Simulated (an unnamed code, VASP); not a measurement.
SiGe3: VASP beside the unnamed code

```
Ge Si
1.0
    -1.42371    2.46594    0.00000
    -4.31640   -2.49208    0.00000
     2.87006    0.01307    5.00333
Ge Si
3 1
Cartesian
  -3.9541 -0.6390 1.3972
  -1.0841 -0.6259 1.1045
  -1.7882 0.6115 3.7525
  1.0863 0.6272 3.7525
```

Alike in both runs: functional r2SCAN; k mesh 8 × 8 × 8; occupations gaussian, width 0.1 eV; no spin polarisation.

The unnamed code relaxed the structure, and its values are those at the end. VASP's run is a single point on that final structure, the one shown.

|  | VASP | unnamed code |
| --- | --- | --- |
| version | VASP 6.6.1 | unnamed code |
| potentials or method | VASP PAW PBE potentials, release 64 (Ge_d, Si) | scalar-relativistic, plane waves, PAW |
| plane-wave cutoff (eV) | 550 | 500 |
| valence electrons in the cell | 46 | 46 |

```csv
,VASP,unnamed code,unnamed code less VASP
gap on the k mesh at the Fermi level (eV),none,none,-
pressure (GPa),0.0,0.1,+0.07
rms of the force components (eV/Å),0.009,0.008,-0.0011
```

VASP's potentials were made for PBE, not for r2SCAN. A gap of «none» marks a metal or a gap that the smearing closes.

Run times:

|  | VASP | unnamed code |
| --- | --- | --- |
| wall time | not given | 38 s |
| run on | 1 core | 4 threads |
| processor | virtual AMD Turin | Intel Xeon Platinum 8488C (Sapphire Rapids) |
| launch command | `mpirun -np 1 vasp_std > vasp.out` | `dft run input.yaml --threads 4 --pin off --max-ram 6144MiB --backend cpu --events-out ev --progress --plain --runs-dir out` |

Each run was timed once on a host shared with other jobs, which can slow it. The unnamed code's time covers its whole relaxation, of 8 steps. The unnamed code was a development build. These times show the scale of the cost.
